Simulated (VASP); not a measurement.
Input of a VASP 6.6.1 run:

INCAR

```
ALGO = Normal
EDIFF = 1E-6
EDIFFG = -0.04
ENCUT = 600
GGA = PE
IBRION = 2
ISIF = 3
ISMEAR = 0
LASPH = T
LCHARG = F
LREAL = F
LWAVE = F
NELM = 100
NSW = 90
PREC = Accurate
SIGMA = 0.1
```

KPOINTS

```
k-points
0
Gamma
  6 6 6
```

The input POSCAR:

```
Rh
1.0
    4.4895314866      0.0000000000      0.0000000000
   -2.2447657433      3.8880483185      0.0000000000
    0.0000000000      0.0000000000      2.7522779983
Rh
3
Direct
    0.0000000000      0.0000000000      0.0000000000
    0.3333333333      0.6666666667      0.5000000000
    0.6666666667      0.3333333333      0.5000000000
```

Potentials or basis: VASP PAW PBE potentials, release 64 (Rh_pv).

Run with:

```sh
$ cat potpaw_PBE.64/Rh_pv/POTCAR > POTCAR
$ mpirun -np 1 vasp_std > vasp.out
```

Task: Predict the relaxed volume.

Result: 14.46 Å³/atom.

Task: Estimate the band gap on the k mesh.

Result: Zero (an odd number of electrons rules out a gap without spin polarisation).

Task: Estimate the relaxed cell.

Result: a = 4.319 Å, b = 4.319 Å, c = 2.684 Å, α = 90.00°, β = 90.00°, γ = 120.00°.

Stress tensor (GPa, compression positive):
```
 0.23  0.00  0.00
 0.00  0.23  0.00
 0.00  0.00 -0.11
```

Caveat: the k points lie up to 0.39 Å⁻¹ apart in the final cell, too coarse for converged energies and pressures of a metal.

The PBE cell relaxation behind this (3 atoms in its input) took 62 s of wall time on one MPI rank of Intel Xeon 6975P-C (Granite Rapids). The host was shared, so the time is rough.
